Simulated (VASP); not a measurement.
Wanted: the native input for a VASP 6.6.1 run.

```
Task                   : single point
Functional             : PBE
Potentials or basis    : VASP PAW PBE potentials, release 64 (Na_pv, Sr_sv, Sn_d)
Cutoff                 : 520 eV
k mesh                 : 6 × 6 × 6
Occupations            : gaussian, width 0.1 eV
Spin                   : no spin polarisation
Dipole correction      : no
Further INCAR settings : ALGO = Fast; EDIFF = 1e-06; NBANDS = 44
```

The structure of NaSr2Sn3 lies in POSCAR:

```
NaSr2Sn3
1.0
    3.2334058743      1.8668077519      5.0646617580
   -3.2334058743      1.8668077519      5.0646617580
    0.0000000000     -3.7336155039      5.0646617580
Na Sr Sn
1 2 3
Direct
    0.5000000000      0.5000000000      0.5000000000
    0.1265866708      0.1265866708      0.1265866708
    0.8734133292      0.8734133292      0.8734133292
    0.5000000000      0.5000000000      0.0000000000
    0.5000000000      0.0000000000      0.5000000000
    0.0000000000      0.5000000000      0.5000000000
```

The cell was generated, and may not be a known phase.

These files were run (other wordings do the same):

INCAR

```
SYSTEM = NaSr2Sn3
  PREC = Accurate
  ENCUT = 520
  EDIFF = 1E-6
  ISMEAR = 0
  SIGMA = 0.1
  LREAL = .False.
  LASPH = .True.
  NELM = 100
  ALGO = Fast
  ISIF = 2
  LWAVE = .False.
  LCHARG = .True.
  GGA = PE
  LELF = .True.
  LVHAR = .True.
  NBANDS = 44
```

KPOINTS

```
regular mesh
0
Gamma
  6 6 6
  0 0 0
```

Potentials or basis: VASP PAW PBE potentials, release 64 (Na_pv, Sr_sv, Sn_d).

The run is started by

```bash
$ cat potpaw_PBE.64/Na_pv/POTCAR potpaw_PBE.64/Sr_sv/POTCAR potpaw_PBE.64/Sn_d/POTCAR > POTCAR
$ mpirun -np 1 vasp_std > vasp.out
```

Results of the run:

```
Pressure               : 0.0 GPa
Band gap on the k mesh : zero (an odd number of electrons rules out a gap without spin polarisation)
```

Caveat: spin-orbit coupling is left out, which moves the levels of the heavy elements.

Run time: 8.7 min on 1 thread of Intel(R) Xeon(R) 6975P-C (Granite Rapids), with other jobs on the host, peak memory 0.47 GiB.
